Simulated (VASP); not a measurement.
# Ir (C2/m) in VASP: single point with PBE

Aim: the single point of Ir with PBE.

Everything below comes from runs of VASP 6.6.1. Logs are shortened: lines on timing, memory, paths and dates and some standing lists are left out, and cuts for length are marked.

**1. The cell of the first run**

Symmetry: C2/m, No. 12, monoclinic system. The conventional cell has a = 4.702 Å, b = 2.715 Å, c = 4.702 Å, α = 90.00°, β = 109.47°, γ = 90.00°. Within 3.3 Å of Ir (site symmetry m) lie 12 Ir at 2.52 to 2.95 Å.

**2. Single point, PBE (atoms displaced along a vibrational mode)**

Contents of INCAR:

```
SYSTEM = Ir
ALGO     = Fast           ! electronic algorithm
EDIFF    = 1E-6           ! SCF threshold, eV
ENCUT    = 520            ! plane-wave cutoff, eV
GGA      = PE             ! functional
ISIF     = 2              ! what is computed and relaxed
ISMEAR   = 0              ! smearing method
LASPH    = .TRUE.         ! aspherical terms in the spheres
LCHARG   = .TRUE.         ! write CHGCAR
LELF     = .TRUE.         ! ELF
LREAL    = .FALSE.        ! projectors in reciprocal space
LVHAR    = .TRUE.       
LWAVE    = .FALSE.        ! write WAVECAR
NBANDS   = 16             ! bands
NELM     = 60             ! most SCF steps
PREC     = Accurate       ! precision mode
SIGMA    = 0.15           ! smearing width, eV
```

Contents of KPOINTS:

```
k-points
0
G
  24 24 20
  0 0 0
```

Contents of POSCAR:

```
Ir
1.0
    0.0000000000     -1.9197000000     -1.9197000000
   -1.9197000000      0.0000000000     -1.9197000000
    1.9197000000      1.9197000000     -3.8394000000
Ir
2
Direct
    0.5398773067      0.5398773067      0.4999907594
   -0.0398773067     -0.0398773067      0.0000092406
```

Potentials or basis: VASP PAW PBE potentials, release 64 (Ir).

The run is started by

```
cat potpaw_PBE.64/Ir/POTCAR > POTCAR
mpirun -np 1 vasp_std > vasp.out
```

OUTCAR:

```text
SYSTEM = Ir
   EDIFF = 1E-6
   ENCUT = 520
   GGA = PE
   ISIF = 2
   ISMEAR = 0
   LASPH = .TRUE.
   LREAL = .FALSE.
   NELM = 60
   PREC = Accurate

 ion  position               nearest neighbor table
   1  0.540  0.540  0.500-   2 2.52   2 2.63   2 2.63   2 2.85   2 2.85   2 2.95
   2  0.960  0.960  0.000-   1 2.52   1 2.63   1 2.63   1 2.85   1 2.85   1 2.95

  LATTYP: Found a trigonal (rhomboedric) cell.
 ALAT       =     4.7022854592
 COS(alpha) =     0.8333333333

  Lattice vectors:

 A1 = (   1.9197000000,   3.8394000000,  -1.9197000000)
 A2 = (   3.8394000000,   1.9197000000,  -1.9197000000)
 A3 = (   1.9197000000,   1.9197000000,  -3.8394000000)

Analysis of symmetry for initial positions (statically):
=====================================================================
 Subroutine PRICEL returns:
 Original cell was already a primitive cell.

 Routine SETGRP: Setting up the symmetry group for a
 trigonal (rhombohedral) supercell.

 Subroutine GETGRP returns: Found  4 space group operations
 (whereof  2 operations were pure point group operations)
 out of a pool of 12 trial point group operations.

The static configuration has the point symmetry C_1h.
 The point group associated with its full space group is C_2h.

Analysis of symmetry for dynamics (positions and initial velocities):
=====================================================================
 Subroutine PRICEL returns:
 Original cell was already a primitive cell.

 Routine SETGRP: Setting up the symmetry group for a
 trigonal (rhombohedral) supercell.

 Subroutine GETGRP returns: Found  4 space group operations
 (whereof  2 operations were pure point group operations)
 out of a pool of 12 trial point group operations.

The dynamic configuration has the point symmetry C_1h.
 The point group associated with its full space group is C_2h.

 Subroutine INISYM returns: Found  4 space group operations
 (whereof  2 operations are pure point group operations),
 and found     1 'primitive' translations

----------------------------------------------------------------------------------------

                                     Primitive cell

  volume of cell :      28.2983

  direct lattice vectors                    reciprocal lattice vectors
     0.000000000 -1.919700000 -1.919700000     0.130228682 -0.390686045 -0.130228682
    -1.919700000  0.000000000 -1.919700000    -0.390686045  0.130228682 -0.130228682
     1.919700000  1.919700000 -3.839400000     0.130228682  0.130228682 -0.130228682

  length of vectors
     2.714865776  2.714865776  4.702285459     0.431919674  0.431919674  0.225562693

  position of ions in fractional coordinates (direct lattice)
     0.539877307  0.539877307  0.499990759
     0.960122693  0.960122693  0.000009241

  ion indices of the primitive-cell ions
   primitive index   ion index
                 1           1
                 2           2

----------------------------------------------------------------------------------------

 KPOINTS: k-points

Automatic generation of k-mesh.
 Grid dimensions read from file:
 generate k-points for:   24   24   20

 Generating k-lattice:

  Cartesian coordinates                     Fractional coordinates (reciprocal lattice)
     0.005426195 -0.016278585 -0.005426195     0.041666667  0.000000000 -0.000000000
    -0.016278585  0.005426195 -0.005426195     0.000000000  0.041666667 -0.000000000
     0.006511434  0.006511434 -0.006511434     0.000000000  0.000000000  0.050000000

  Length of vectors
     0.017996653  0.017996653  0.011278135

  Shift w.r.t. Gamma in fractional coordinates (k-lattice)
     0.000000000  0.000000000  0.000000000

 -----------------------------------------------------------------------------
|                                                                             |
|           W    W    AA    RRRRR   N    N  II  N    N   GGGG   !!!           |
|           W    W   A  A   R    R  NN   N  II  NN   N  G    G  !!!           |
|           W    W  A    A  R    R  N N  N  II  N N  N  G       !!!           |
|           W WW W  AAAAAA  RRRRR   N  N N  II  N  N N  G  GGG   !            |
|           WW  WW  A    A  R   R   N   NN  II  N   NN  G    G                |
|           W    W  A    A  R    R  N    N  II  N    N   GGGG   !!!           |
|                                                                             |
|     Your reciprocal lattice and k-lattice belong to different lattice       |
|     classes:                                                                |
|                                                                             |
|        The reciprocal lattice is rhombohedral (trigonal),                   |
|        whereas your k-lattice is base-centered monoclinic.                  |
|                                                                             |
|     Results are often still useful ...                                      |
|                                                                             |
 -----------------------------------------------------------------------------

 WARNING: IBZKPT: internal override: KBLOWUP is changed to .FALSE.
      ... skipping the blow-up phase ...

 Subroutine IBZKPT returns following result:
 ===========================================

 Found   3014 irreducible k-points:

 Following reciprocal coordinates:
            Coordinates               Weight
  0.000000  0.000000  0.000000      1.000000
  0.041667  0.000000  0.000000      4.000000
  0.083333  0.000000  0.000000      4.000000
  0.125000  0.000000 -0.000000      4.000000
  0.166667  0.000000  0.000000      4.000000
  0.208333  0.000000  0.000000      4.000000
[... 16 lines left out ...]
  0.416667  0.041667 -0.000000      4.000000
  0.458333  0.041667 -0.000000      4.000000
 [... further k-points ...]
   k-points           NKPTS =   3014   k-points in BZ     NKDIM =   3014   number of bands    NBANDS=     16
   number of dos      NEDOS =    301   number of ions     NIONS =      2
   total plane-waves  NPLWV =  14400
   dimension x,y,z NGX =    20 NGY =   20 NGZ =   36
   dimension x,y,z NGXF=    40 NGYF=   40 NGZF=   72
   ions per type =               2
   NGX,Y,Z   is equivalent  to a cutoff of  12.25, 12.25, 12.73 a.u.
   NGXF,Y,Z  is equivalent  to a cutoff of  24.49, 24.49, 25.46 a.u.
 SYSTEM =  Ir
   PREC   = accura    normal or accurate (medium, high low for compatibility)
   ISTART =      0    job   : 0-new  1-cont  2-samecut
   ICHARG =      2    charge: 1-file 2-atom 10-const
   ISPIN  =      1    spin polarized calculation?
   LNONCOLLINEAR =      F non collinear calculations
   LSORBIT =      F    spin-orbit coupling
   LASPH  =      T    aspherical Exc in radial PAW
   ENCUT  =  520.0 eV  38.22 Ry    6.18 a.u.   5.05  5.05  8.74*2*pi/ulx,y,z
   NELM   =     60;   NELMIN=  2; NELMDL= -5     # of ELM steps
   EDIFF  = 0.1E-05   stopping-criterion for ELM
   LREAL  =      F    real-space projection
   EDIFFG = 0.1E-04   stopping-criterion for IOM
   NSW    =      0    number of steps for IOM
   IBRION =     -1    ionic relax: 0-MD 1-quasi-New 2-CG
   NFREE  =      0    steps in history (QN), initial steepest desc. (CG)
   ISIF   =      2    stress and relaxation
   ISYM   =      2    0-nonsym 1-usesym 2-fastsym
   POTIM  = 0.5000    time-step for ionic-motion
   TEBEG  =    0.0;   TEEND  =   0.0 temperature during run
   PSTRESS=    0.0 pullay stress
   NELECT =      18.0000    total number of electrons
   NUPDOWN=      -1.0000    fix difference up-down
   EMIN   =  10.00;   EMAX   =-10.00  energy-range for DOS
   EFERMI =   0.00;   METHOD = LEGACY
   ISMEAR =     0;   SIGMA  =   0.15  broadening in eV -4-tet -1-fermi 0-gaus
   EFERMI_NEDOS =   21; number of points for ismear=-14 and -15
   IALGO  =     68    algorithm
   IMIX   =      4    mixing-type and parameters
     AMIX     =   0.40;   BMIX     =  1.00
     AMIX_MAG =   1.60;   BMIX_MAG =  1.00
  volume/ion in A,a.u.               =      14.15        95.48
  Fermi-wavevector in a.u.,A,eV,Ry     =   1.407923  2.660589 26.970118  1.982248
  Thomas-Fermi vector in A             =   2.530133
   LORBIT       =      0    0 simple, 1 ext, 2 COOP (PROOUT), +10 PAW based schemes
   GGA     = PE    functional components
   LHFCALC =     F    Hartree Fock is set to
   AEXX    =    0.0000 exact exchange contribution
   IVDW    =     0    specifies the selected vdW correction
   LEPSILON=     F    determine dielectric tensor
   LRPA    =     F    only Hartree local field effects (RPA)
 non-spin polarized calculation
 RMM-DIIS sequential band-by-band and
 Gauss-broadening in eV      SIGMA  =   0.15
  energy-cutoff  :      520.00
  volume of cell :       28.30
 maximum number of plane-waves:       780
   NGX = 11   NGY = 11   NGZ = 17

 number of electron      17.9999999 magnetization

 Free energy of the ion-electron system (eV)
  ---------------------------------------------------
  ext. energy  EPLUGINS =         0.00000000
  ---------------------------------------------------
  free energy    TOTEN  =       -17.37285063 eV

  energy without entropy =      -17.34812601  energy(sigma->0) =      -17.36048832

 E-fermi :  10.4271     XC(G=0): -13.9763

 val. band max:       10.4258354566   @ k =  -0.2917   0.0417   0.4500
 cond. band min:      10.4276085307   @ k =   0.3333   0.1667   0.2500
 fundamental gap:      0.0017730742
 Fermi energy:        10.4271034090

 k-point     1 :       0.0000    0.0000    0.0000
  band No.  band energies     occupation
      1      -0.6992      2.00000
      2       2.4095      2.00000
      3       6.1056      2.00000
      4       6.4858      2.00000
      5       6.6789      2.00000
      6       6.7021      2.00000
[... 8 lines left out ...]
     15      25.4552      0.00000
     16      29.4308      0.00000

 k-point     2 :       0.0417    0.0000    0.0000
  band No.  band energies     occupation
      1      -0.6280      2.00000
      2       2.4739      2.00000
      3       6.1289      2.00000
      4       6.4393      2.00000
      5       6.6511      2.00000
      6       6.7306      2.00000
[... 8 lines left out ...]
     15      25.5779      0.00000
     16      29.5023      0.00000

 k-point     3 :       0.0833    0.0000    0.0000
  band No.  band energies     occupation
      1      -0.4174      2.00000
      2       2.6624      2.00000
      3       6.1727      2.00000
      4       6.2782      2.00000
      5       6.5487      2.00000
      6       6.8643      2.00000
[... 8 lines left out ...]
     15      25.9343      0.00000
     16      29.1985      0.00000

 k-point     4 :       0.1250    0.0000   -0.0000
  band No.  band energies     occupation
      1      -0.0763      2.00000
      2       2.9581      2.00000
      3       5.9875      2.00000
      4       6.1593      2.00000
      5       6.4903      2.00000
      6       7.1104      2.00000
[... 8 lines left out ...]
     15      26.4860      0.00000
     16      28.1986      0.00000
[... 324 lines left out ...]
 k-point    22 :       0.3750    0.0417   -0.0000
  band No.  band energies     occupation
      1       2.9341      2.00000
      2       3.9304      2.00000
      3       4.6016      2.00000
      4       5.1460      2.00000
      5       6.0732      2.00000
      6       6.4819      2.00000
[... 8 lines left out ...]
     15      23.6984      0.00000
     16      26.1401      0.00000

 k-point    23 :       0.4167    0.0417   -0.0000
  band No.  band energies     occupation
      1       3.2051      2.00000
      2       3.7924      2.00000
      3       4.4720      2.00000
      4       5.1013      2.00000
      5       6.0886      2.00000
      6       6.5029      2.00000
[... 8 lines left out ...]
     15      22.9856      0.00000
     16      25.4698      0.00000

 k-point    24 :       0.4583    0.0417   -0.0000
  band No.  band energies     occupation
      1       3.3208      2.00000
      2       3.6786      2.00000
      3       4.3692      2.00000
      4       5.1151      2.00000
      5       6.1588      2.00000
      6       6.5125      2.00000
[... 8 lines left out ...]
     15      23.5705      0.00000
     16      25.0307      0.00000

 [... further k-points ...]

------------------------ aborting loop because EDIFF is reached ----------------------------------------

  FORCE on cell =-STRESS in cart. coord.  units (eV):
  Direction    XX          YY          ZZ          XY          YZ          ZX
  --------------------------------------------------------------------------------------
  -------------------------------------------------------------------------------------
  Total        3.1951003      3.1951003      1.7968277      1.6476994     -0.1349285     -0.1349296
  in kB      180.8985125    180.8985125    101.7318455     93.2885806     -7.6393109     -7.6393723
  external PRESSURE =     154.5096235 kB  Pullay stress =       0.0000000 kB

 VOLUME and BASIS-vectors are now :
 -----------------------------------------------------------------------------
  energy-cutoff  :      520.00
  volume of cell :       28.30
      direct lattice vectors                 reciprocal lattice vectors
     0.000000000 -1.919700000 -1.919700000     0.130228682 -0.390686045 -0.130228682
    -1.919700000  0.000000000 -1.919700000    -0.390686045  0.130228682 -0.130228682
     1.919700000  1.919700000 -3.839400000     0.130228682  0.130228682 -0.130228682

 POSITION                                       TOTAL-FORCE (eV/Angst)
 -----------------------------------------------------------------------------------
     -0.07657     -0.07657     -3.99247         0.822350      0.822350      1.032118
     -1.84313     -1.84313     -3.68633        -0.822350     -0.822350     -1.032118
 -----------------------------------------------------------------------------------
    total drift:                                0.000000      0.000000     -0.000000

  FREE ENERGIE OF THE ION-ELECTRON SYSTEM (eV)
  ---------------------------------------------------
  free  energy   TOTEN  =       -17.3728506267 eV

  energy  without entropy=      -17.3481260060  energy(sigma->0) =      -17.36048832
```

Wall time 60 min (1 thread of Intel Xeon 8259CL, shared host); peak memory 1.1 GiB.

What came out:

| Quantity | Value |
| --- | --- |
| Free energy | -17.3729 eV |
| Pressure | 15.5 GPa |
| Largest force | 1.555 eV/Å |
| Band gap on the k mesh | zero (bands 9 and 10 overlap by 2.82 eV) |

Forces on the atoms (eV/Å):
```
Ir   0.822  0.822  1.032
Ir  -0.822 -0.822 -1.032
```

Stress tensor (GPa, compression positive):
```
18.09  9.33 -0.76
 9.33 18.09 -0.76
-0.76 -0.76 10.17
```

Caveat: the cell differs from its parent crystal (atoms displaced along a vibrational mode); the stress differs along the axes, from 10 to 18 GPa; spin-orbit coupling is left out, which moves the levels of the heavy elements; forces of over 1 eV/Å act on the atoms, so gaps and moduli don't describe the material at rest.
